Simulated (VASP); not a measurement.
# MgO (Fm-3m) in VASP: relaxation of cell and atoms with LDA

Aim: the relaxation of cell and atoms of MgO with LDA.

Everything below comes from runs of VASP 6.6.1. Logs are shortened: lines on timing, memory, paths and dates and some standing lists are left out, and cuts for length are marked.

### 1 The cell of the first run

Symmetry: Fm-3m, No. 225, cubic system. Conventional cell: a = 4.194 Å, b = 4.194 Å, c = 4.194 Å, α = 90.00°, β = 90.00°, γ = 90.00°. Within 2.8 Å of Mg (site symmetry m-3m) lie 6 O at 2.10 Å. O (site symmetry m-3m) has 6 Mg at 2.10 Å within 2.8 Å.

### 2 Relaxation of cell and atoms, LDA

The input, INCAR:

```
SYSTEM = MgO
PREC = Accurate
ENCUT = 600
EDIFF = 1E-7
ISMEAR = 0
SIGMA = 0.02
LREAL = .False.
LASPH = .True.
NELM = 120
ALGO = Normal
ISIF = 3
LWAVE = .False.
LCHARG = .False.
GGA = CA
IBRION = 2
NSW = 100
EDIFFG = -0.002
GGA_COMPAT = .False.
NELMIN = 4
```

The input, KPOINTS:

```
regular mesh
0
Gamma
  10 10 10
  0 0 0
```

The input, POSCAR:

```
MgO
1.0
    0.0000000000      2.0970013900      2.0970013900
    2.0970013900      0.0000000000      2.0970013900
    2.0970013900      2.0970013900      0.0000000000
Mg O
1 1
Direct
    0.0000000000      0.0000000000      0.0000000000
    0.5000000000      0.5000000000      0.5000000000
```

Potentials or basis: VASP PAW LDA potentials, release 64 (Mg, O).

The run is started by

```sh
> cat potpaw_LDA.64/Mg/POTCAR potpaw_LDA.64/O/POTCAR > POTCAR
> mpirun -np 1 vasp_std > vasp.out
```

OUTCAR:

```text
SYSTEM = MgO
   PREC = Accurate
   ENCUT = 600
   EDIFF = 1E-7
   ISMEAR = 0
   LREAL = .False.
   LASPH = .True.
   NELM = 120
   ISIF = 3
   GGA = CA
   IBRION = 2
   NSW = 100
   EDIFFG = -0.002
   NELMIN = 4

 ion  position               nearest neighbor table
   1  0.000  0.000  0.000-   2 2.10   2 2.10   2 2.10   2 2.10   2 2.10   2 2.10
   2  0.500  0.500  0.500-   1 2.10   1 2.10   1 2.10   1 2.10   1 2.10   1 2.10

  LATTYP: Found a face centered cubic cell.
 ALAT       =     4.1940027800

  Lattice vectors:

 A1 = (   0.0000000000,   2.0970013900,   2.0970013900)
 A2 = (   2.0970013900,   0.0000000000,   2.0970013900)
 A3 = (   2.0970013900,   2.0970013900,   0.0000000000)

Analysis of symmetry for initial positions (statically):
=====================================================================
 Subroutine PRICEL returns:
 Original cell was already a primitive cell.

 Routine SETGRP: Setting up the symmetry group for a
 face centered cubic supercell.

 Subroutine GETGRP returns: Found 48 space group operations
 (whereof 48 operations were pure point group operations)
 out of a pool of 48 trial point group operations.

The static configuration has the point symmetry O_h .

Analysis of symmetry for dynamics (positions and initial velocities):
=====================================================================
 Subroutine PRICEL returns:
 Original cell was already a primitive cell.

 Routine SETGRP: Setting up the symmetry group for a
 face centered cubic supercell.

 Subroutine GETGRP returns: Found 48 space group operations
 (whereof 48 operations were pure point group operations)
 out of a pool of 48 trial point group operations.

The dynamic configuration has the point symmetry O_h .

 Subroutine INISYM returns: Found 48 space group operations
 (whereof 48 operations are pure point group operations),
 and found     1 'primitive' translations

----------------------------------------------------------------------------------------

                                     Primitive cell

  volume of cell :      18.4428

  direct lattice vectors                    reciprocal lattice vectors
     0.000000000  2.097001390  2.097001390    -0.238435703  0.238435703  0.238435703
     2.097001390  0.000000000  2.097001390     0.238435703 -0.238435703  0.238435703
     2.097001390  2.097001390  0.000000000     0.238435703  0.238435703 -0.238435703

  length of vectors
     2.965607806  2.965607806  2.965607806     0.412982751  0.412982751  0.412982751

  position of ions in fractional coordinates (direct lattice)
     0.000000000  0.000000000  0.000000000
     0.500000000  0.500000000  0.500000000

  ion indices of the primitive-cell ions
   primitive index   ion index
                 1           1
                 2           2

----------------------------------------------------------------------------------------

 KPOINTS: regular mesh

Automatic generation of k-mesh.
 Grid dimensions read from file:
 generate k-points for:   10   10   10

 Generating k-lattice:

  Cartesian coordinates                     Fractional coordinates (reciprocal lattice)
    -0.023843570  0.023843570  0.023843570     0.100000000  0.000000000  0.000000000
     0.023843570 -0.023843570  0.023843570     0.000000000  0.100000000  0.000000000
     0.023843570  0.023843570 -0.023843570     0.000000000  0.000000000  0.100000000

  Length of vectors
     0.041298275  0.041298275  0.041298275

  Shift w.r.t. Gamma in fractional coordinates (k-lattice)
     0.000000000  0.000000000  0.000000000

 Subroutine IBZKPT returns following result:
 ===========================================

 Found     47 irreducible k-points:

 Following reciprocal coordinates:
            Coordinates               Weight
  0.000000  0.000000  0.000000      1.000000
  0.100000  0.000000  0.000000      8.000000
  0.200000  0.000000  0.000000      8.000000
  0.300000  0.000000  0.000000      8.000000
  0.400000  0.000000  0.000000      8.000000
  0.500000  0.000000  0.000000      4.000000
[... 16 lines left out ...]
  0.300000  0.300000  0.000000      6.000000
  0.400000  0.300000  0.000000     24.000000
 [... further k-points ...]
   k-points           NKPTS =     47   k-points in BZ     NKDIM =     47   number of bands    NBANDS=      8
   number of dos      NEDOS =    301   number of ions     NIONS =      2
   total plane-waves  NPLWV =  13824
   dimension x,y,z NGX =    24 NGY =   24 NGZ =   24
   dimension x,y,z NGXF=    48 NGYF=   48 NGZF=   48
   ions per type =               1   1
   NGX,Y,Z   is equivalent  to a cutoff of  13.45, 13.45, 13.45 a.u.
   NGXF,Y,Z  is equivalent  to a cutoff of  26.91, 26.91, 26.91 a.u.
 SYSTEM =  MgO
   PREC   = accura    normal or accurate (medium, high low for compatibility)
   ISTART =      0    job   : 0-new  1-cont  2-samecut
   ICHARG =      2    charge: 1-file 2-atom 10-const
   ISPIN  =      1    spin polarized calculation?
   LNONCOLLINEAR =      F non collinear calculations
   LSORBIT =      F    spin-orbit coupling
   LASPH  =      T    aspherical Exc in radial PAW
   ENCUT  =  600.0 eV  44.10 Ry    6.64 a.u.   5.92  5.92  5.92*2*pi/ulx,y,z
   NELM   =    120;   NELMIN=  4; NELMDL= -5     # of ELM steps
   EDIFF  = 0.1E-06   stopping-criterion for ELM
   LREAL  =      F    real-space projection
   EDIFFG = -.2E-02   stopping-criterion for IOM
   NSW    =    100    number of steps for IOM
   IBRION =      2    ionic relax: 0-MD 1-quasi-New 2-CG
   NFREE  =      1    steps in history (QN), initial steepest desc. (CG)
   ISIF   =      3    stress and relaxation
   ISYM   =      2    0-nonsym 1-usesym 2-fastsym
   POTIM  = 0.5000    time-step for ionic-motion
   TEBEG  =    0.0;   TEEND  =   0.0 temperature during run
   PSTRESS=    0.0 pullay stress
   NELECT =       8.0000    total number of electrons
   NUPDOWN=      -1.0000    fix difference up-down
   EMIN   =  10.00;   EMAX   =-10.00  energy-range for DOS
   EFERMI =   0.00;   METHOD = LEGACY
   ISMEAR =     0;   SIGMA  =   0.02  broadening in eV -4-tet -1-fermi 0-gaus
   EFERMI_NEDOS =   21; number of points for ismear=-14 and -15
   IALGO  =     38    algorithm
   IMIX   =      4    mixing-type and parameters
     AMIX     =   0.40;   BMIX     =  1.00
     AMIX_MAG =   1.60;   BMIX_MAG =  1.00
  volume/ion in A,a.u.               =       9.22        62.23
  Fermi-wavevector in a.u.,A,eV,Ry     =   1.239261  2.341864 20.895389  1.535768
  Thomas-Fermi vector in A             =   2.373752
   LORBIT       =      0    0 simple, 1 ext, 2 COOP (PROOUT), +10 PAW based schemes
   GGA     = CA    functional components
   LHFCALC =     F    Hartree Fock is set to
   AEXX    =    0.0000 exact exchange contribution
   IVDW    =     0    specifies the selected vdW correction
   LEPSILON=     F    determine dielectric tensor
   LRPA    =     F    only Hartree local field effects (RPA)
 conjugate gradient relaxation of ions
 non-spin polarized calculation
 Gauss-broadening in eV      SIGMA  =   0.02
  energy-cutoff  :      600.00
  volume of cell :       18.44
 maximum number of plane-waves:       636
   NGX = 11   NGY = 11   NGZ = 11

--------------------------------------- Ionic step        1  -------------------------------------------

 number of electron       8.0000004 magnetization

 Free energy of the ion-electron system (eV)
  ---------------------------------------------------
  ext. energy  EPLUGINS =         0.00000000
  ---------------------------------------------------
  free energy    TOTEN  =       -13.43790516 eV

  energy without entropy =      -13.43790516  energy(sigma->0) =      -13.43790516

------------------------ aborting loop because EDIFF is reached ----------------------------------------

  FORCE on cell =-STRESS in cart. coord.  units (eV):
  Direction    XX          YY          ZZ          XY          YZ          ZX
  --------------------------------------------------------------------------------------
  -------------------------------------------------------------------------------------
  Total       -0.6942730     -0.6942730     -0.6942730     -0.0000000      0.0000000      0.0000000
  in kB      -60.3135225    -60.3135225    -60.3135225     -0.0000000      0.0000000      0.0000000
  external PRESSURE =     -60.3135225 kB  Pullay stress =       0.0000000 kB
[... 57 lines left out ...]
  energy  without entropy=      -13.4486262852  energy(sigma->0) =      -13.44862629

--------------------------------------- Ionic step        3  -------------------------------------------

 number of electron       7.9999999 magnetization

 Free energy of the ion-electron system (eV)
  ---------------------------------------------------
  ext. energy  EPLUGINS =         0.00000000
  ---------------------------------------------------
  free energy    TOTEN  =       -13.45068742 eV

  energy without entropy =      -13.45068742  energy(sigma->0) =      -13.45068742

 E-fermi :   3.3980     XC(G=0): -11.8314

 val. band max:        3.2618026277   @ k =   0.0000   0.0000   0.0000
 cond. band min:       8.4153993759   @ k =   0.0000   0.0000   0.0000
 fundamental gap:      5.1535967482
 Fermi energy:         3.3979678409

 k-point     1 :       0.0000    0.0000    0.0000
  band No.  band energies     occupation
      1     -14.0049      2.00000
      2       3.2618      2.00000
      3       3.2618      2.00000
      4       3.2618      2.00000
      5       8.4154      0.00000
      6      19.0570      0.00000
      7      19.0570      0.00000
      8      19.0570      0.00000
[... 243 lines left out ...]
 k-point    24 :       0.4000    0.3000    0.0000
  band No.  band energies     occupation
      1     -12.5864      2.00000
      2      -0.5317      2.00000
      3       1.8583      2.00000
      4       2.0960      2.00000
      5      13.0422      0.00000
      6      13.4739      0.00000
      7      17.1129      0.00000
      8      21.7707      0.00000

 [... further k-points ...]

------------------------ aborting loop because EDIFF is reached ----------------------------------------

  FORCE on cell =-STRESS in cart. coord.  units (eV):
  Direction    XX          YY          ZZ          XY          YZ          ZX
  --------------------------------------------------------------------------------------
  -------------------------------------------------------------------------------------
  Total        0.0008026      0.0008026      0.0008026      0.0000000     -0.0000000     -0.0000000
  in kB        0.0723046      0.0723046      0.0723046      0.0000000     -0.0000000     -0.0000000
  external PRESSURE =       0.0723046 kB  Pullay stress =       0.0000000 kB
[... 17 lines left out ...]
  FREE ENERGIE OF THE ION-ELECTRON SYSTEM (eV)
  ---------------------------------------------------
  free  energy   TOTEN  =       -13.4506874212 eV

  energy  without entropy=      -13.4506874212  energy(sigma->0) =      -13.45068742

 reached required accuracy - stopping structural energy minimisation
```

Wall time 15 s (1 thread of Intel Xeon 8481C, shared host); peak memory 0.14 GiB.

Results:

| Property | Result |
| --- | --- |
| Free energy | -13.4507 eV |
| Relaxed volume | 8.89 Å³/atom |
| Relaxed cell | a = 2.930 Å, b = 2.930 Å, c = 2.930 Å, α = 60.00°, β = 60.00°, γ = 60.00° |
| Space group after relaxing (to 0.1 Å) | Fm-3m (No. 225) |
| Energy gained by relaxing | 6.4 meV/atom |
| Ionic steps | 3 |
| Pressure after relaxing | 0.0 GPa |
| Band gap on the k mesh | 5.15 eV |

Step by step:
| step | energy change (eV) | largest force (eV/Å) | pressure (GPa) | volume (Å³) |
| --- | --- | --- | --- | --- |
| 1 | 0.0000 | 0.0000 | -6.03 | 18.44 |
| 2 | -0.0107 | 0.0000 | 2.64 | 17.53 |
| 3 | -0.0128 | 0.0000 | 0.01 | 17.78 |

Final structure:
```yaml
crystal:
  lattice:
    - [0.00000, 2.07174, 2.07174]
    - [2.07174, 0.00000, 2.07174]
    - [2.07174, 2.07174, 0.00000]
  atoms:
    - { symbol: Mg, position: [0.00000, 0.00000, 0.00000] }
    - { symbol: O, position: [0.50000, 0.50000, 0.50000] }
```
